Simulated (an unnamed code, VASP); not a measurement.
C: VASP beside the unnamed code

```
C
1.0
     1.21395    0.70088    7.03868
    -1.21395    0.70088    7.03868
     0.00000   -1.40175    7.03868
C
4
Direct
  0.08115 0.08115 0.08115
  0.91885 0.91885 0.91885
  0.25216 0.25216 0.25216
  0.74784 0.74784 0.74784
```

Change from the starting cell: strain -0.015 along x and y, +0.015 along z, atoms carried along.

Alike in both runs: task single point; functional PBE; dispersion D3(BJ); k mesh 18 × 18 × 18; occupations gaussian, width 0.03 eV; no spin polarisation.

|  | VASP | unnamed code |
| --- | --- | --- |
| version | VASP 6.6.1 | unnamed code |
| potentials or method | VASP PAW PBE potentials, release 64 (C) | scalar-relativistic, plane waves, PAW |
| plane-wave cutoff (eV) | 520 | 420 |
| valence electrons in the cell | 16 | 16 |

|  | VASP | unnamed code | unnamed code less VASP |
| --- | --- | --- | --- |
| gap on the k mesh at the Fermi level (eV) | 0.22 | 0.22 | 0.000 |
| least direct gap on the mesh (eV) | 0.22 | 0.22 | 0.000 |
| pressure (GPa) | 13.9 | 13.4 | -0.44 |
| traceless stress, the component that is largest in VASP (GPa) | -14.52 | -13.98 | +0.536 |

How long it took:

|  | VASP | unnamed code |
| --- | --- | --- |
| wall time | not given | 5.4 s |
| run on | 1 core | 2 threads |
| processor | Intel Xeon 8259CL | Intel Xeon at 2.7 GHz |
| launch command | `mpirun -np 1 vasp_std > vasp.out` | `dft run input.yaml --threads 2 --pin off --max-ram 5120MiB --backend cpu --events-out ev --progress --plain --runs-dir out` |

Each run was timed once on a shared host, so it is rough. A time includes anything else that the run computed. The unnamed code was a development build. These times show the scale of the cost.
